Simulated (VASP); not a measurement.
A run of VASP 6.6.1:

INCAR

```
PREC = Accurate ; ENCUT = 520
EDIFF = 1E-7 ; ISMEAR = 0
SIGMA = 0.05 ; LREAL = False
LASPH = True ; NELM = 150
ALGO = Normal ; ISIF = 2
LWAVE = False ; LCHARG = False
ISPIN = 2 ; MAGMOM = -4 -4 4 0
LORBIT = 11 ; LMAXMIX = 4
GGA = PS ; NBANDS = 34
```

KPOINTS

```
regular mesh
0
Gamma
  12 12 12
```

Contents of POSCAR:

```
Mn3Sb
1.0
    0.0000000000      2.9941220000      2.9941220000
    2.9941220000      0.0000000000      2.9941220000
    2.9941220000      2.9941220000      0.0000000000
Mn Sb
3 1
Direct
    0.7500000000      0.7500000000      0.7500000000
    0.2500000000      0.2500000000      0.2500000000
    0.0000000000      0.0000000000      0.0000000000
    0.5000000000      0.5000000000      0.5000000000
```

Potentials or basis: VASP PAW PBE potentials, release 64 (Mn_pv, Sb).

Launch:

```console
$ cat potpaw_PBE.64/Mn_pv/POTCAR potpaw_PBE.64/Sb/POTCAR > POTCAR
$ mpirun -np 1 vasp_std > vasp.out
```

Hardware: 1 thread of Intel(R) Xeon(R) Processor (Emerald Rapids), on a shared host.

Problem. How long does it take, and how much memory?

Solution. Wall time 8.9 min on 1 thread of Intel(R) Xeon(R) Processor (Emerald Rapids) (shared host), peak memory 0.34 GiB. Counts: scf iterations 42, k points 72.
